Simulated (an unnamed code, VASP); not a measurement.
## One calculation of YAgC4N4, two programs

```
Y Ag C N
1.0
     6.69067    0.00000    0.00000
     0.00000    6.69067    0.00000
     0.00000    0.00000    6.69067
Y Ag C N
1 1 4 4
Direct
  0.00000 0.00000 0.00000
  0.50000 0.50000 0.50000
  0.20589 0.20589 0.20589
  0.20589 0.79411 0.79411
  0.79411 0.20589 0.79411
  0.79411 0.79411 0.20589
  0.30662 0.30662 0.30662
  0.30662 0.69338 0.69338
  0.69338 0.30662 0.69338
  0.69338 0.69338 0.30662
```

Alike in both runs: functional PBE; k mesh 4 × 4 × 4; occupations gaussian, width 0.02 eV; no spin polarisation.

The unnamed code relaxed the structure, and its values are those at the end. VASP's run is a single point on that final structure, the one shown.

```csv
,VASP,unnamed code
version,VASP 6.6.1,unnamed code
potentials or method,"VASP PAW PBE potentials, release 64 (Y_sv, Ag_sv_GW, C, N)","scalar-relativistic, plane waves, PAW"
plane-wave cutoff (eV),700,420
valence electrons in the cell,66,66
```

The unnamed code gave:

- gap on the k mesh at the Fermi level (eV): 2.73
- least direct gap on the mesh (eV): 2.74
- pressure (GPa): 0.0
- rms of the force components (eV/Å): 0.002

Problem. What did VASP give for the same quantities?

Solution. gap on the k mesh at the Fermi level (eV): 2.71; least direct gap on the mesh (eV): 2.73; pressure (GPa): 0.2; rms of the force components (eV/Å): 0.204.

One of these differences is far larger than is usual between the two programs; its cause wasn't traced. With one functional, cell and mesh, what is left measures potentials, basis and numerics.

Noted on VASP's run: the standard files for N, O and F lose accuracy on very short bonds.

Cost of the runs:

- unnamed code: 48 s of wall time on 1 thread of an Arm Neoverse V2, started by `dft run input.yaml --threads 1 --pin off --max-ram 2560MiB --backend cpu --events-out ev --progress --plain --runs-dir out`.

Each run was timed once on a shared host, so it is rough. The unnamed code's time covers its whole relaxation, of 4 steps. The unnamed code was a development build. These times show the scale of the cost.
